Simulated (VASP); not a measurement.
# BaTiO3 (Pm-3m) in VASP: a series of runs, part 2 of 2

VASP 6.6.1. Earlier steps stand in the parts before.

## (4) Relaxation of cell and atoms, PBE

This run uses another cell than the first one, of 12.87 Å³/atom.

INCAR

```
SYSTEM = BaTiO3
PREC = Accurate ; ENCUT = 600
EDIFF = 1E-7 ; ISMEAR = 0
SIGMA = 0.02 ; LREAL = .FALSE.
LASPH = .TRUE. ; NELM = 120
ALGO = Normal ; ISIF = 3
LWAVE = .FALSE. ; LCHARG = .FALSE.
GGA = PE ; IBRION = 2
NSW = 100 ; EDIFFG = -0.01
GGA_COMPAT = .FALSE. ; NELMIN = 4
```

KPOINTS

```
Automatic mesh
0
G
  8 8 8
  0 0 0
```

POSCAR

```
BaTiO3
1.0
    4.0072999000      0.0000000000      0.0000000000
    0.0000000000      4.0072999000      0.0000000000
    0.0000000000      0.0000000000      4.0072999000
Ba Ti O
1 1 3
Direct
    0.5000000000      0.5000000000      0.5000000000
    0.0000000000      0.0000000000      0.0000000000
    0.5000000000      0.0000000000      0.0000000000
    0.0000000000      0.5000000000      0.0000000000
    0.0000000000      0.0000000000      0.5000000000
```

Potentials or basis: VASP PAW PBE potentials, release 64 (Ba_sv, Ti_sv, O).

The run is started by

```sh
cat potpaw_PBE.64/Ba_sv/POTCAR potpaw_PBE.64/Ti_sv/POTCAR potpaw_PBE.64/O/POTCAR > POTCAR
mpirun -np 1 vasp_std > vasp.out
```

OUTCAR:

```text
SYSTEM = BaTiO3
   PREC = Accurate
   ENCUT = 600
   EDIFF = 1E-7
   ISMEAR = 0
   LREAL = .FALSE.
   LASPH = .TRUE.
   NELM = 120
   ISIF = 3
   GGA = PE
   IBRION = 2
   NSW = 100
   EDIFFG = -0.01
   NELMIN = 4

 ion  position               nearest neighbor table
   1  0.500  0.500  0.500-   3 2.83   4 2.83   5 2.83   3 2.83   4 2.83   3 2.83   5 2.83   3 2.83
                             4 2.83   5 2.83   4 2.83   5 2.83   2 3.47   2 3.47   2 3.47   2 3.47
   2  0.000  0.000  0.000-   3 2.00   4 2.00   5 2.00   5 2.00   4 2.00   3 2.00   1 3.47   1 3.47
                             1 3.47   1 3.47   1 3.47   1 3.47   1 3.47   1 3.47
   3  0.500  0.000  0.000-   2 2.00   2 2.00   1 2.83   1 2.83   1 2.83   1 2.83
   4  0.000  0.500  0.000-   2 2.00   2 2.00   1 2.83   1 2.83   1 2.83   1 2.83
   5  0.000  0.000  0.500-   2 2.00   2 2.00   1 2.83   1 2.83   1 2.83   1 2.83

  LATTYP: Found a simple cubic cell.
 ALAT       =     4.0072999000

  Lattice vectors:

 A1 = (   4.0072999000,   0.0000000000,   0.0000000000)
 A2 = (   0.0000000000,   4.0072999000,   0.0000000000)
 A3 = (   0.0000000000,   0.0000000000,   4.0072999000)

Analysis of symmetry for initial positions (statically):
=====================================================================
 Subroutine PRICEL returns:
 Original cell was already a primitive cell.

 Routine SETGRP: Setting up the symmetry group for a
 simple cubic supercell.

 Subroutine GETGRP returns: Found 48 space group operations
 (whereof 48 operations were pure point group operations)
 out of a pool of 48 trial point group operations.

The static configuration has the point symmetry O_h .

Analysis of symmetry for dynamics (positions and initial velocities):
=====================================================================
 Subroutine PRICEL returns:
 Original cell was already a primitive cell.

 Routine SETGRP: Setting up the symmetry group for a
 simple cubic supercell.

 Subroutine GETGRP returns: Found 48 space group operations
[... 137 lines left out ...]
   IVDW    =     0    specifies the selected vdW correction
   LEPSILON=     F    determine dielectric tensor
   LRPA    =     F    only Hartree local field effects (RPA)
 conjugate gradient relaxation of ions
 non-spin polarized calculation
 Gauss-broadening in eV      SIGMA  =   0.02
  energy-cutoff  :      600.00
  volume of cell :       64.35
 maximum number of plane-waves:      2176
   NGX = 17   NGY = 17   NGZ = 17

--------------------------------------- Ionic step        1  -------------------------------------------

 number of electron      39.9999999 magnetization

 Free energy of the ion-electron system (eV)
  ---------------------------------------------------
  ext. energy  EPLUGINS =         0.00000000
  ---------------------------------------------------
  free energy    TOTEN  =       -39.97883216 eV

  energy without entropy =      -39.97883216  energy(sigma->0) =      -39.97883216

------------------------ aborting loop because EDIFF is reached ----------------------------------------

  FORCE on cell =-STRESS in cart. coord.  units (eV):
  Direction    XX          YY          ZZ          XY          YZ          ZX
  --------------------------------------------------------------------------------------
  -------------------------------------------------------------------------------------
  Total        1.2392493      1.2392493      1.2392493     -0.0000000      0.0000000     -0.0000000
  in kB       30.8541596     30.8541596     30.8541596     -0.0000000      0.0000000     -0.0000000
  external PRESSURE =      30.8541596 kB  Pullay stress =       0.0000000 kB
[... 65 lines left out ...]
--------------------------------------- Ionic step        3  -------------------------------------------

 number of electron      40.0000012 magnetization

 Free energy of the ion-electron system (eV)
  ---------------------------------------------------
  ext. energy  EPLUGINS =         0.00000000
  ---------------------------------------------------
  free energy    TOTEN  =       -39.99010066 eV

  energy without entropy =      -39.99010066  energy(sigma->0) =      -39.99010066

 E-fermi :   3.9028     XC(G=0): -11.1443

 val. band max:        3.6642557484   @ k =   0.5000   0.5000   0.5000
 cond. band min:       5.3662403307   @ k =   0.0000   0.0000   0.0000
 fundamental gap:      1.7019845823
 Fermi energy:         3.9027874810

 k-point     1 :       0.0000    0.0000    0.0000
  band No.  band energies     occupation
      1     -53.0644      2.00000
      2     -29.2641      2.00000
      3     -29.2641      2.00000
      4     -29.2641      2.00000
      5     -21.2005      2.00000
      6     -13.1779      2.00000
[... 637 lines left out ...]
     23       7.3804      0.00000
     24       8.6805      0.00000

 [... further k-points ...]

------------------------ aborting loop because EDIFF is reached ----------------------------------------

  FORCE on cell =-STRESS in cart. coord.  units (eV):
  Direction    XX          YY          ZZ          XY          YZ          ZX
  --------------------------------------------------------------------------------------
  -------------------------------------------------------------------------------------
  Total       -0.0017400     -0.0017400     -0.0017400      0.0000000     -0.0000000      0.0000000
  in kB       -0.0425321     -0.0425321     -0.0425321      0.0000000     -0.0000000      0.0000000
  external PRESSURE =      -0.0425321 kB  Pullay stress =       0.0000000 kB
[... 20 lines left out ...]
  FREE ENERGIE OF THE ION-ELECTRON SYSTEM (eV)
  ---------------------------------------------------
  free  energy   TOTEN  =       -39.9901006567 eV

  energy  without entropy=      -39.9901006567  energy(sigma->0) =      -39.99010066

 reached required accuracy - stopping structural energy minimisation
```

OSZICAR:

```text
N       E                     dE             d eps       ncg     rms          rms(c)
DAV:   1     0.480228085313E+03    0.48023E+03   -0.22953E+04  1680   0.197E+03
DAV:   2    -0.309990162851E+01   -0.48333E+03   -0.47438E+03  2064   0.504E+02
DAV:   3    -0.487452073289E+02   -0.45645E+02   -0.44424E+02  2008   0.154E+02
[... 37 lines left out ...]
DAV:   7    -0.399900948163E+02   -0.14493E-03   -0.27874E-04  2384   0.109E-01    0.139E-02
DAV:   8    -0.399900984946E+02   -0.36783E-05   -0.21222E-05  2208   0.288E-02    0.902E-03
DAV:   9    -0.399901007658E+02   -0.22712E-05   -0.39167E-06  2168   0.142E-02    0.117E-03
DAV:  10    -0.399901006351E+02    0.13075E-06   -0.40015E-07  1808   0.352E-03    0.414E-04
DAV:  11    -0.399901006567E+02   -0.21661E-07   -0.23977E-08   904   0.141E-03
   3 F= -.39990101E+02 E0= -.39990101E+02  d E =-.112685E-01
```

CONTCAR:

```text
BaTiO3
   1.00000000000000
     4.0319466301978624   -0.0000000000000000   -0.0000000000000000
    -0.0000000000000000    4.0319466301978624   -0.0000000000000000
     0.0000000000000000    0.0000000000000000    4.0319466301978624
  Ba              Ti              O
     1     1     3
Direct
     0.5000000000000000    0.5000000000000000    0.5000000000000000
     0.0000000000000000    0.0000000000000000    0.0000000000000000
     0.5000000000000000    0.0000000000000000    0.0000000000000000
     0.0000000000000000    0.5000000000000000    0.0000000000000000
     0.0000000000000000    0.0000000000000000    0.5000000000000000

  0.00000000E+00  0.00000000E+00  0.00000000E+00
  0.00000000E+00  0.00000000E+00  0.00000000E+00
  0.00000000E+00  0.00000000E+00  0.00000000E+00
  0.00000000E+00  0.00000000E+00  0.00000000E+00
  0.00000000E+00  0.00000000E+00  0.00000000E+00
```

It took 2.5 min on 1 thread of Intel Xeon (Emerald Rapids), shared host; peak memory 0.24 GiB.

Results:

```yaml
Free_energy: -39.9901 eV
Relaxed_volume: 13.11 Å³/atom
Relaxed_cell: a = 4.032 Å, b = 4.032 Å, c = 4.032 Å, α = 90.00°, β = 90.00°, γ = 90.00°
Space_group_after_relaxing_to_0.1_Å: Pm-3m (No. 221)
Energy_gained_by_relaxing: 2.3 meV/atom
Ionic_steps: 3
Pressure_after_relaxing: 0.0 GPa
Band_gap_on_the_k_mesh: 1.70 eV (least direct gap 1.87 eV)
```

The path:
| step | energy change (eV) | largest force (eV/Å) | pressure (GPa) | volume (Å³) |
| --- | --- | --- | --- | --- |
| 1 | 0.0000 | 0.0000 | 3.09 | 64.35 |
| 2 | -0.0016 | 0.0000 | -2.68 | 66.69 |
| 3 | -0.0113 | 0.0000 | 0.00 | 65.55 |

Final structure:
```yaml
crystal:
  lattice:
    - [4.03195, 0.00000, 0.00000]
    - [0.00000, 4.03195, 0.00000]
    - [0.00000, 0.00000, 4.03195]
  atoms:
    - { symbol: Ba, position: [0.50000, 0.50000, 0.50000] }
    - { symbol: Ti, position: [0.00000, 0.00000, 0.00000] }
    - { symbol: O, position: [0.50000, 0.00000, 0.00000] }
    - { symbol: O, position: [0.00000, 0.50000, 0.00000] }
    - { symbol: O, position: [0.00000, 0.00000, 0.50000] }
```

Levels at points of the mesh, in eV from the valence-band top:
```csv
k point,band 18,band 19,band 20,band 21,band 22,band 23
"(0.00, 0.00, 0.00)",-0.17,-0.17,-0.17,1.70,1.70,1.70
"(0.50, 0.00, 0.00)",-1.80,-0.71,-0.71,1.85,3.38,3.38
"(0.50, 0.50, 0.00)",-0.88,-0.88,-0.09,3.38,3.38,3.79
"(0.50, 0.50, 0.50)",0.00,0.00,0.00,4.02,4.02,4.02
```

Caveat: spin-orbit coupling is left out, which moves the levels of the heavy elements. Zero-point motion and thermal expansion aren't in these numbers.

## (5) Summary

| task | potentials or basis | cell | cutoff (eV) | gap on the mesh (eV) | pressure (GPa) |
| --- | --- | --- | --- | --- | --- |
| single point | VASP PAW PBE potentials, release 64 (Ba_sv, Ti_sv, O_h) | a = 4.019 Å, 5 atoms | 1340 | 1.72 | 1.6 |
| single point | VASP PAW PBE potentials, release 64 (Ba_sv, Ti_sv, O) | a = 4.019 Å, 5 atoms | 600 | 1.72 | 1.5 |
| relaxation of cell and atoms | VASP PAW PBE potentials, release 64 (Ba_sv, Ti_sv, O) | relaxed from a = 4.007 Å, 5 atoms | 600 | 1.70 | 0.0 |

Alike in all rows: level PBE; no spin polarisation; k mesh 8 × 8 × 8; smearing gaussian 0.02 eV.

Caveats: spin-orbit coupling is left out, which moves the levels of the heavy elements.

Absolute energies hang on the potentials; compare differences alone.
